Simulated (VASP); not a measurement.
A run of VASP 6.6.1:

Contents of INCAR:

```
SYSTEM = FePt
PREC = Accurate
ENCUT = 520
EDIFF = 1E-7
ISMEAR = 1
SIGMA = 0.1
LREAL = .FALSE.
LASPH = .TRUE.
NELM = 150
ALGO = Normal
ISIF = 2
LWAVE = .FALSE.
LCHARG = .TRUE.
ISPIN = 2
MAGMOM = 3.5 0
LORBIT = 11
LMAXMIX = 4
GGA = PE
LELF = .TRUE.
LVHAR = .TRUE.
NBANDS = 20
```

Contents of KPOINTS:

```
Automatic mesh
0
G
  10 10 7
  0 0 0
```

The input POSCAR:

```
FePt
1.0
    2.6866914338      0.0000000000      0.0000000000
    0.0000000000      2.6866914338      0.0000000000
    0.0000000000      0.0000000000      3.6697235666
Fe Pt
1 1
Direct
    0.0000000000      0.0000000000      0.0000000000
    0.5000000000      0.5000000000      0.5000000000
```

Potentials or basis: VASP PAW PBE potentials, release 64 (Fe, Pt).

The run is started by

```console
$ cat potpaw_PBE.64/Fe/POTCAR potpaw_PBE.64/Pt/POTCAR > POTCAR
$ mpirun -np 1 vasp_std > vasp.out
```

Hardware: 1 thread of Intel Xeon 8481C (shared host).

Question: Estimate the wall time of this run.

Answer: Wall time 50 s on 1 thread of Intel Xeon 8481C, with other jobs on the host, peak memory 0.2 GiB. Counts: scf iterations 16, k points 84.
